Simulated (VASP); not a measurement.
# H20SO12 in VASP: further runs

The runs below take H20SO12 through single point, with PBEsol.

Everything below comes from runs of VASP 6.6.1. Logs are shortened: lines on timing, memory, paths and dates and some standing lists are left out, and cuts for length are marked.

**1. The cell of the first run**

The cell holds a disordered packing, 33 atoms: a = 7.205 Å, b = 7.205 Å, c = 7.205 Å, α = 90.00°, β = 90.00°, γ = 90.00°.

**2. Single point, PBEsol**

Contents of INCAR:

```
SYSTEM = H20SO12
PREC = Accurate
ENCUT = 520
EDIFF = 1E-6
ISMEAR = -1
SIGMA = 0.05
LREAL = Auto
LASPH = .TRUE.
NELM = 120
ALGO = Normal
ISIF = 2
LWAVE = .FALSE.
LCHARG = .FALSE.
GGA = PS
NBANDS = 71
GGA_COMPAT = .FALSE.
```

Contents of KPOINTS:

```
regular mesh
0
G
  1 1 1
  0 0 0
```

Contents of POSCAR:

```
H20SO12
1.0
    7.2048320000      0.0000000000      0.0000000000
    0.0000000000      7.2048320000      0.0000000000
    0.0000000000      0.0000000000      7.2048320000
O H S
12 20 1
Direct
    0.1785884806      0.2901941364      0.4655070375
    0.5912143406      0.9564136957      0.4276019205
    0.8451827884      0.2171736968      0.6333388482
    0.9370516898      0.7292883443      0.4407736364
    0.8737053133      0.9021029220      0.8467789395
    0.5521988577      0.1224317236      0.0721737856
    0.4289343596      0.6120475814      0.8487220798
    0.9160935328      0.3300840325      0.1749242730
    0.7866526242      0.5597215868      0.7507184068
    0.2697634032      0.9111524044      0.6129636333
    0.3187027817      0.6160032600      0.1785746010
    0.5323927053      0.4511000395      0.3481829972
    0.2563557346      0.1816836257      0.4343196344
    0.0957135434      0.2826575276      0.3618266186
    0.6511602214      1.0340282744      0.5375697865
    0.5890352475      1.0302391506      0.3082237032
    0.9694049771      0.2157996189      0.5844549880
    0.8414908217      0.0928543511      0.7055542725
    0.8794653366      0.6553796119      0.5429689408
    0.8443083753      0.8137455530      0.3805224050
    0.9827987662      0.8889867245      0.9279466891
    0.8621297485      0.7686091778      0.8255848297
    0.6566287736      0.2017534899      0.0818200896
    0.5866757199      0.0447893858     -0.0416387225
    0.3623679220      0.7206413696      0.8104422143
    0.4324181327      0.6087858815      0.9830902372
    0.8353282908      0.3548035541      0.2888339381
    0.9484606997      0.4561522045      0.1443059325
    0.6544496804      0.5517685909      0.7313841600
    0.8422403187      0.4358463875      0.7473595498
    0.1348261833      0.8854474331      0.5759745682
    0.3404520744      0.8339403334      0.5224965690
    0.3601333105      0.5441348251      0.3613547131
```

Potentials or basis: VASP PAW PBE potentials, release 64 (O, H, S).

Command:

```
$ cat potpaw_PBE.64/O/POTCAR potpaw_PBE.64/H/POTCAR potpaw_PBE.64/S/POTCAR > POTCAR
$ mpirun -np 1 vasp_gam > vasp.out
```

OUTCAR:

```text
SYSTEM = H20SO12
   PREC = Accurate
   ENCUT = 520
   EDIFF = 1E-6
   ISMEAR = -1
   LREAL = Auto
   LASPH = .TRUE.
   NELM = 120
   ISIF = 2
   GGA = PS

 ion  position               nearest neighbor table
   1  0.179  0.290  0.466-  14 0.96  13 0.99  33 2.37
   2  0.591  0.956  0.428-  16 1.01  15 1.06
   3  0.845  0.217  0.633-  17 0.96  18 1.04
   4  0.937  0.729  0.441-  19 1.00  20 1.00
   5  0.874  0.902  0.847-  22 0.98  21 0.98
   6  0.552  0.122  0.072-  23 0.95  24 1.02
   7  0.429  0.612  0.849-  25 0.96  26 0.97
   8  0.916  0.330  0.175-  28 0.96  27 1.02
   9  0.787  0.560  0.751-  29 0.96  30 0.98
  10  0.270  0.911  0.613-  32 1.00  31 1.02
  11  0.319  0.616  0.179-  33 1.45
  12  0.532  0.451  0.348-  33 1.41
  13  0.256  0.182  0.434-   1 0.99
  14  0.096  0.283  0.362-   1 0.96
  15  0.651  0.034  0.538-   2 1.06
  16  0.589  0.030  0.308-   2 1.01
[... 14 lines left out ...]
  31  0.135  0.885  0.576-  10 1.02
  32  0.340  0.834  0.522-  10 1.00
  33  0.360  0.544  0.361-  12 1.41  11 1.45   1 2.37

  LATTYP: Found a simple cubic cell.
 ALAT       =     7.2048320000

  Lattice vectors:

 A1 = (   7.2048320000,   0.0000000000,   0.0000000000)
 A2 = (   0.0000000000,   7.2048320000,   0.0000000000)
 A3 = (   0.0000000000,   0.0000000000,   7.2048320000)

Analysis of symmetry for initial positions (statically):
=====================================================================
 Subroutine PRICEL returns:
 Original cell was already a primitive cell.

 Routine SETGRP: Setting up the symmetry group for a
 simple cubic supercell.

 Subroutine GETGRP returns: Found  1 space group operations
 (whereof  1 operations were pure point group operations)
 out of a pool of 48 trial point group operations.

The static configuration has the point symmetry C_1 .

Analysis of symmetry for dynamics (positions and initial velocities):
=====================================================================
 Subroutine PRICEL returns:
 Original cell was already a primitive cell.

 Routine SETGRP: Setting up the symmetry group for a
 simple cubic supercell.

 Subroutine GETGRP returns: Found  1 space group operations
 (whereof  1 operations were pure point group operations)
 out of a pool of 48 trial point group operations.

The dynamic configuration has the point symmetry C_1 .

[... 136 lines left out ...]
   EDIFF  = 0.1E-05   stopping-criterion for ELM
   LREAL  =      T    real-space projection
   EDIFFG = 0.1E-04   stopping-criterion for IOM
   NSW    =      0    number of steps for IOM
   IBRION =     -1    ionic relax: 0-MD 1-quasi-New 2-CG
   NFREE  =      0    steps in history (QN), initial steepest desc. (CG)
   ISIF   =      2    stress and relaxation
   ISYM   =      2    0-nonsym 1-usesym 2-fastsym
   POTIM  = 0.5000    time-step for ionic-motion
   TEBEG  =    0.0;   TEEND  =   0.0 temperature during run
   PSTRESS=    0.0 pullay stress
   NELECT =      98.0000    total number of electrons
   NUPDOWN=      -1.0000    fix difference up-down
   EMIN   =  10.00;   EMAX   =-10.00  energy-range for DOS
   EFERMI =   0.00;   METHOD = LEGACY
   ISMEAR =    -1;   SIGMA  =   0.05  broadening in eV -4-tet -1-fermi 0-gaus
   EFERMI_NEDOS =   21; number of points for ismear=-14 and -15
   IALGO  =     38    algorithm
   IMIX   =      4    mixing-type and parameters
     AMIX     =   0.40;   BMIX     =  1.00
     AMIX_MAG =   1.60;   BMIX_MAG =  1.00
  volume/ion in A,a.u.               =      11.33        76.48
  Fermi-wavevector in a.u.,A,eV,Ry     =   1.047594  1.979666 14.931757  1.097453
  Thomas-Fermi vector in A             =   2.182481
   LORBIT       =      0    0 simple, 1 ext, 2 COOP (PROOUT), +10 PAW based schemes
   GGA     = PS    functional components
   LHFCALC =     F    Hartree Fock is set to
   AEXX    =    0.0000 exact exchange contribution
   IVDW    =     0    specifies the selected vdW correction
   LEPSILON=     F    determine dielectric tensor
   LRPA    =     F    only Hartree local field effects (RPA)
 non-spin polarized calculation
  energy-cutoff  :      520.00
  volume of cell :      374.00
 maximum number of plane-waves:      5030
 NGX is ok and might be reduce to    54

 number of electron      98.0000028 magnetization

 Free energy of the ion-electron system (eV)
  ---------------------------------------------------
  ext. energy  EPLUGINS =         0.00000000
  ---------------------------------------------------
  free energy    TOTEN  =      -164.24509665 eV

  energy without entropy =     -164.24509665  energy(sigma->0) =     -164.24509665

 E-fermi :  -1.9803     XC(G=0):  -6.7898

 val. band max:       -3.2278068087   @ k =   0.0000   0.0000   0.0000
 cond. band min:      -0.2522785102   @ k =   0.0000   0.0000   0.0000
 fundamental gap:      2.9755282985
 Fermi energy:        -1.9803293290

 k-point     1 :       0.0000    0.0000    0.0000
  band No.  band energies     occupation
      1     -25.4284      2.00000
      2     -23.3286      2.00000
      3     -22.4385      2.00000
      4     -22.4292      2.00000
      5     -22.3652      2.00000
      6     -21.8304      2.00000
[... 53 lines left out ...]
     60       5.6598      0.00000
     61       5.8392      0.00000
 [bands above 61 left out]

------------------------ aborting loop because EDIFF is reached ----------------------------------------

  FORCE on cell =-STRESS in cart. coord.  units (eV):
  Direction    XX          YY          ZZ          XY          YZ          ZX
  --------------------------------------------------------------------------------------
  -------------------------------------------------------------------------------------
  Total        4.4189426      1.3240919     -2.9226728     -0.5624990     -1.2367956      0.4943133
  in kB       18.9302944      5.6722732    -12.5204290     -2.4096879     -5.2983048      2.1175873
  external PRESSURE =       4.0273795 kB  Pullay stress =       0.0000000 kB

 VOLUME and BASIS-vectors are now :
 -----------------------------------------------------------------------------
  energy-cutoff  :      520.00
  volume of cell :      374.00
      direct lattice vectors                 reciprocal lattice vectors
     7.204832000  0.000000000  0.000000000     0.138795742  0.000000000  0.000000000
     0.000000000  7.204832000  0.000000000     0.000000000  0.138795742  0.000000000
     0.000000000  0.000000000  7.204832000     0.000000000  0.000000000  0.138795742

 POSITION                                       TOTAL-FORCE (eV/Angst)
 -----------------------------------------------------------------------------------
      1.28670      2.09080      3.35390         1.045979     -0.634946      0.494524
      4.25960      6.89080      3.08080         1.301424      1.080748      1.289077
      6.08940      1.56470      4.56310        -1.266902     -1.680021      1.183378
      6.75130      5.25440      3.17570         0.318264      0.392354     -0.649444
      6.29490      6.49950      6.10090         0.893936      0.415939      0.910140
      3.97850      0.88210      0.52000        -0.707027     -2.039910     -1.447614
[... 25 lines left out ...]
      2.45290      6.00840      3.76450        -0.077147      0.835072      0.444473
      2.59470      3.92040      2.60350        -0.393791      1.110075     -0.012404
 -----------------------------------------------------------------------------------
    total drift:                                0.001830      0.000032     -0.001253

  FREE ENERGIE OF THE ION-ELECTRON SYSTEM (eV)
  ---------------------------------------------------
  free  energy   TOTEN  =      -164.2450966509 eV

  energy  without entropy=     -164.2450966509  energy(sigma->0) =     -164.24509665
```

OSZICAR:

```text
N       E                     dE             d eps       ncg     rms          rms(c)
DAV:   1     0.832136612502E+03    0.83214E+03   -0.53994E+04   142   0.127E+03
DAV:   2    -0.961454822637E+02   -0.92828E+03   -0.89505E+03   181   0.313E+02
DAV:   3    -0.179766993324E+03   -0.83622E+02   -0.83067E+02   164   0.102E+02
DAV:   4    -0.181172285372E+03   -0.14053E+01   -0.14003E+01   180   0.146E+01
DAV:   5    -0.181196123305E+03   -0.23838E-01   -0.23817E-01   172   0.184E+00    0.444E+01
DAV:   6    -0.164712941274E+03    0.16483E+02   -0.55380E+01   164   0.283E+01    0.247E+01
DAV:   7    -0.164383718968E+03    0.32922E+00   -0.31109E+00   164   0.700E+00    0.985E+00
DAV:   8    -0.164234286533E+03    0.14943E+00   -0.33872E-01   180   0.277E+00    0.218E+00
DAV:   9    -0.164232922061E+03    0.13645E-02   -0.56674E-02   172   0.106E+00    0.449E-01
DAV:  10    -0.164239519200E+03   -0.65971E-02   -0.62913E-03   156   0.371E-01    0.238E-01
DAV:  11    -0.164243764400E+03   -0.42452E-02   -0.27329E-03   164   0.272E-01    0.982E-02
DAV:  12    -0.164244925083E+03   -0.11607E-02   -0.96127E-04   156   0.152E-01    0.469E-02
DAV:  13    -0.164245071623E+03   -0.14654E-03   -0.13174E-04   172   0.608E-02    0.334E-02
DAV:  14    -0.164245093258E+03   -0.21635E-04   -0.32817E-05   156   0.314E-02    0.160E-02
DAV:  15    -0.164245096247E+03   -0.29885E-05   -0.11519E-05   172   0.175E-02    0.882E-03
DAV:  16    -0.164245096651E+03   -0.40426E-06   -0.33646E-06   148   0.967E-03
   1 F= -.16424510E+03 E0= -.16424510E+03  d E =-.485882E-10
```

It took 62 s on 1 thread of Intel Xeon (Emerald Rapids), shared host; peak memory 0.38 GiB.

What came out:

```
Free energy            : -164.2451 eV
Pressure               : 0.4 GPa
Largest force          : 3.147 eV/Å
Band gap on the k mesh : 2.98 eV
```

Forces on the atoms (eV/Å):
```
O    1.046 -0.635  0.495
O    1.301  1.081  1.289
O   -1.267 -1.680  1.183
O    0.318  0.392 -0.649
O    0.894  0.416  0.910
O   -0.707 -2.040 -1.448
O    0.874 -0.942 -1.454
O   -1.072 -0.320  2.054
O    1.628  0.876 -0.031
O   -1.476 -0.613 -0.684
O   -1.616  0.733 -0.180
O    2.218 -1.619  1.037
H    0.472 -0.225  0.839
H   -1.537  0.466 -1.772
H   -1.148 -1.000 -2.754
H    0.002 -0.207  0.656
H    1.268  0.116 -0.382
H    0.385  1.138 -0.244
H   -0.429  0.456 -0.110
H    0.068 -0.774  0.953
H   -0.089  1.069 -0.032
H   -1.159 -1.125 -0.928
H    1.439  1.326  0.121
H   -0.479  0.750  1.620
H   -0.611  0.973 -0.353
H   -0.266 -0.003  0.642
H    0.524 -0.363 -1.252
H    0.315  0.758 -0.464
H   -1.290 -0.074  0.406
H   -0.320 -0.724 -0.260
H    1.184 -0.152  0.360
H   -0.077  0.835  0.444
S   -0.394  1.110 -0.012
```

Caveat: the k points lie up to 0.87 Å⁻¹ apart; the PAW data sets were made with another functional, which shifts forces and pressure a little.

**3. Single point, PBEsol**

Contents of INCAR:

```
ALGO = Normal ; EDIFF = 1E-6
ENCUT = 520 ; GGA = PS
GGA_COMPAT = False ; ISIF = 2
ISMEAR = -1 ; LASPH = True
LCHARG = False ; LREAL = Auto
LWAVE = False ; NBANDS = 71
NELM = 120 ; PREC = Accurate
SIGMA = 0.05
```

Contents of KPOINTS:

```
k-points
0
Gamma
  1 1 1
```

Contents of POSCAR:

```
H20SO12
1.0
    7.2048320000      0.0000000000      0.0000000000
    0.0000000000      7.2048320000      0.0000000000
    0.0000000000      0.0000000000      7.2048320000
O H S
12 20 1
Direct
    0.1392815266      0.3446992241      0.4247010895
    0.5806797438      0.9718755413      0.4541119071
    0.8330104019      0.1521340123      0.6100905614
    0.8762313958      0.7291495485      0.4310024162
    0.9907101234      0.9086124423      0.8284856607
    0.6350737949      0.1267621507      0.1390594534
    0.4408569138      0.6030258582      0.8977586153
    0.9738048021      0.3293345355      0.0866085427
    0.7647090175      0.4603438359      0.8581879494
    0.1985056695      0.9926949025      0.4863263987
    0.2542321598      0.6655117010      0.2695135709
    0.4834672065      0.4564714347      0.3627981888
    0.1930232377      0.2105392603      0.4715307727
    0.0860117210      0.3363992387      0.2953434584
    0.6737839272      1.0470889536      0.5207616222
    0.6087164836      1.0248816350      0.3198547863
    0.9306115673      0.2142451066      0.5303801671
    0.8978557723      0.0605565820      0.6940203463
    0.8431980093      0.6097990904      0.4867427860
    0.7545630488      0.8021838677      0.4417174474
    1.0983739801      0.8979390498      0.7513568672
    0.9355526957      0.7875270374      0.8278610799
    0.5809712149      0.2513313288      0.1194059764
    0.7553125458      0.1594763070      0.0847486798
    0.3362882021      0.6684680503      0.8401445030
    0.3996762173      0.6191261642      1.0186913449
    0.8952186533      0.4107104787      0.0074533313
    0.9807307096      0.2129265471      0.0215549787
    0.6363090770      0.5216776741      0.8743992920
    0.7589767534      0.3502510537      0.7531889710
    0.1213213577      0.9435473305      0.3914733890
    0.3180226826      0.9691690243      0.4425224627
    0.3347614490      0.5767795835      0.4299475685
```

Potentials or basis: VASP PAW PBE potentials, release 64 (O, H, S).

Command:

```
$ cat potpaw_PBE.64/O/POTCAR potpaw_PBE.64/H/POTCAR potpaw_PBE.64/S/POTCAR > POTCAR
$ mpirun -np 1 vasp_gam > vasp.out
```

OUTCAR:

```text
EDIFF = 1E-6
   ENCUT = 520
   GGA = PS
   ISIF = 2
   ISMEAR = -1
   LASPH = True
   LREAL = Auto
   NELM = 120
   PREC = Accurate

 ion  position               nearest neighbor table
   1  0.139  0.345  0.425-  14 1.01  13 1.09  33 2.19
   2  0.581  0.972  0.454-  15 0.99  16 1.06
   3  0.833  0.152  0.610-  18 1.01  17 1.01
   4  0.876  0.729  0.431-  19 0.98  20 1.03
   5  0.991  0.909  0.828-  21 0.96  22 0.96
   6  0.635  0.127  0.139-  24 0.98  23 0.99
   7  0.441  0.603  0.898-  26 0.93  25 0.98
   8  0.974  0.329  0.087-  28 0.96  27 0.99
   9  0.765  0.460  0.858-  29 1.03  30 1.10
[... 324 lines left out ...]
  Total        7.1684005     -2.5820024      1.6640573     -0.9642314     -1.4804842      1.7184181
  in kB       30.7086885    -11.0610320      7.1286497     -4.1306677     -6.3422415      7.3615258
  external PRESSURE =       8.9254354 kB  Pullay stress =       0.0000000 kB

 VOLUME and BASIS-vectors are now :
 -----------------------------------------------------------------------------
  energy-cutoff  :      520.00
  volume of cell :      374.00
      direct lattice vectors                 reciprocal lattice vectors
     7.204832000  0.000000000  0.000000000     0.138795742  0.000000000  0.000000000
     0.000000000  7.204832000  0.000000000     0.000000000  0.138795742  0.000000000
     0.000000000  0.000000000  7.204832000     0.000000000  0.000000000  0.138795742

 POSITION                                       TOTAL-FORCE (eV/Angst)
 -----------------------------------------------------------------------------------
      1.00350      2.48350      3.05990         0.074364     -1.508187      1.357258
      4.18370      7.00220      3.27180        -0.444685     -0.556730     -2.125685
      6.00170      1.09610      4.39560         0.839139      1.316032      0.079164
      6.31310      5.25340      3.10530        -0.967326      0.331662      0.334491
      7.13790      6.54640      5.96910        -0.191744      0.988708      0.892089
      4.57560      0.91330      1.00190        -0.210275      0.897716     -1.028605
[... 25 lines left out ...]
      2.29130      6.98270      3.18830         3.584908     -0.420636     -0.482148
      2.41190      4.15560      3.09770         0.652059     -1.556258     -1.389000
 -----------------------------------------------------------------------------------
    total drift:                                0.010935     -0.007504     -0.007028

  FREE ENERGIE OF THE ION-ELECTRON SYSTEM (eV)
  ---------------------------------------------------
  free  energy   TOTEN  =      -164.5016885721 eV

  energy  without entropy=     -164.5016885720  energy(sigma->0) =     -164.50168857
```

It took 63 s on 1 thread of Intel Xeon 8481C, shared host; peak memory 0.4 GiB.

What came out:

- Free energy: -164.5017 eV
- Pressure: 0.9 GPa
- Largest force: 3.784 eV/Å
- Band gap on the k mesh: 3.34 eV

Forces in eV/Å, atoms in the order of the input:
```
O    0.074 -1.508  1.357
O   -0.445 -0.557 -2.126
O    0.839  1.316  0.079
O   -0.967  0.332  0.334
O   -0.192  0.989  0.892
O   -0.210  0.898 -1.029
O   -0.398  0.321 -2.482
O    1.140 -0.590  1.672
O   -0.966 -1.234 -2.315
O   -1.722  1.431  1.965
O   -0.689  1.344 -0.561
O    0.625  0.109  1.152
H   -0.765  1.327 -1.197
H    0.026  0.071 -0.263
H    0.198  0.447  0.681
H   -0.577 -0.483  1.228
H   -0.600 -0.233  0.614
H   -0.097 -0.082 -0.059
H    0.175  0.071 -0.170
H    0.646 -0.282 -0.139
H    0.967  0.009 -0.961
H   -0.676 -0.943 -0.026
H   -0.533 -0.385  0.627
H    0.444 -0.427  0.341
H    0.540 -0.217 -0.836
H   -0.535 -0.016  3.746
H   -0.679  0.428 -0.678
H    0.544 -0.532 -0.523
H    0.865 -0.590 -0.530
H    0.123  1.972  1.935
H   -1.394 -1.008 -0.859
H    3.585 -0.421 -0.482
S    0.652 -1.556 -1.389
```

Caveat: the k points lie up to 0.87 Å⁻¹ apart; the atoms stand as in a frame of molecular dynamics; the PAW data sets were made with another functional, which shifts forces and pressure a little.

(Continued in part 2 of 2.)
